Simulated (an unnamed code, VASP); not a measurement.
Two plane-wave programs on Zn

The input POSCAR:

```
Zn
1.0
    0.0000000000      1.9906312808      1.9906312808
    1.9906312808      0.0000000000      1.9906312808
    1.9906312808      1.9906312808      0.0000000000
Zn
1
Direct
    0.0000000000      0.0000000000      0.0000000000
```

INCAR.step1

```
PREC     = Accurate       # precision mode
ENCUT    = 520            # plane-wave cutoff, eV
EDIFF    = 1E-5           # SCF threshold, eV
ISMEAR   = -1             # smearing method
SIGMA    = 0.05           # smearing width, eV
LREAL    = False          # projectors in reciprocal space
LASPH    = True           # aspherical terms in the spheres
NELM     = 100            # most SCF steps
ALGO     = Normal         # electronic algorithm
ISIF     = 2              # what is computed and relaxed
LWAVE    = True           # write WAVECAR
LCHARG   = False          # write CHGCAR
GGA      = PE             # functional
NBANDS   = 12             # bands
```

File INCAR.step2:

```
PREC     = Accurate       # precision mode
ENCUT    = 520            # plane-wave cutoff, eV
EDIFF    = 1E-6           # SCF threshold, eV
ISMEAR   = -1             # smearing method
SIGMA    = 0.05           # smearing width, eV
LREAL    = False          # projectors in reciprocal space
LASPH    = True           # aspherical terms in the spheres
NELM     = 100            # most SCF steps
ALGO     = Normal         # electronic algorithm
ISIF     = 2              # what is computed and relaxed
LWAVE    = False          # write WAVECAR
LCHARG   = False          # write CHGCAR
GGA      = PE             # functional
LHFCALC  = True           # exact exchange
AEXX     = 0.25           # exact-exchange fraction
PRECFOCK = Normal       
ISTART   = 1            
NBANDS   = 12             # bands
```

File KPOINTS:

```
regular mesh
0
Gamma
  8 8 8
```

File input:

```
crystal:
  lattice:
    - [0.0, 1.9906312808, 1.9906312808]
    - [1.9906312808, 0.0, 1.9906312808]
    - [1.9906312808, 1.9906312808, 0.0]
  atoms:
    - { symbol: Zn, position: [0.0, 0.0, 0.0] }
hamiltonian:
  xc: pbe0
  pseudopotentials: { kind: paw }
kpoints:
  mp_grid: { grid: [8, 8, 8] }
scf:
  occupations: { method: fermi_dirac, width: 0.05 }
output:
  forces: true
  stress: true
  eigenvalues: true
```

Alike in both runs: task single point; functional PBE0; k mesh 8 × 8 × 8; occupations fermi-dirac, width 0.05 eV; no spin polarisation.

```csv
,VASP,unnamed code
version,VASP 6.6.1,unnamed code
potentials or method,"VASP PAW PBE potentials, release 64 (Zn)",unnamed-code PAW
plane-wave cutoff (eV),520,420
valence electrons in the cell,12,12
```

VASP gave:

- gap on the k mesh at the Fermi level (eV): none
- pressure (GPa): -2.6

**Question.** Estimate the unnamed code's values.

**Answer.** gap on the k mesh at the Fermi level (eV): none; pressure (GPa): -2.5.

A gap of «none» marks a metal or a gap that the smearing closes.

Cost of the runs:

|  | VASP | unnamed code |
| --- | --- | --- |
| wall time | not given | 47 s |
| run on | 1 core | 2 threads |
| processor | AMD EPYC 9R45 (Zen 5) | AMD EPYC 7R13 (Zen 3) |
| GPUs | none | 1 NVIDIA H100 GPU |
| launch command | `mpirun -np 1 vasp_std > vasp.out` | not recorded |

Each run was timed once on a shared host, so it is rough. A time includes anything else that the run computed. The unnamed code was a development build. These times show the scale of the cost.
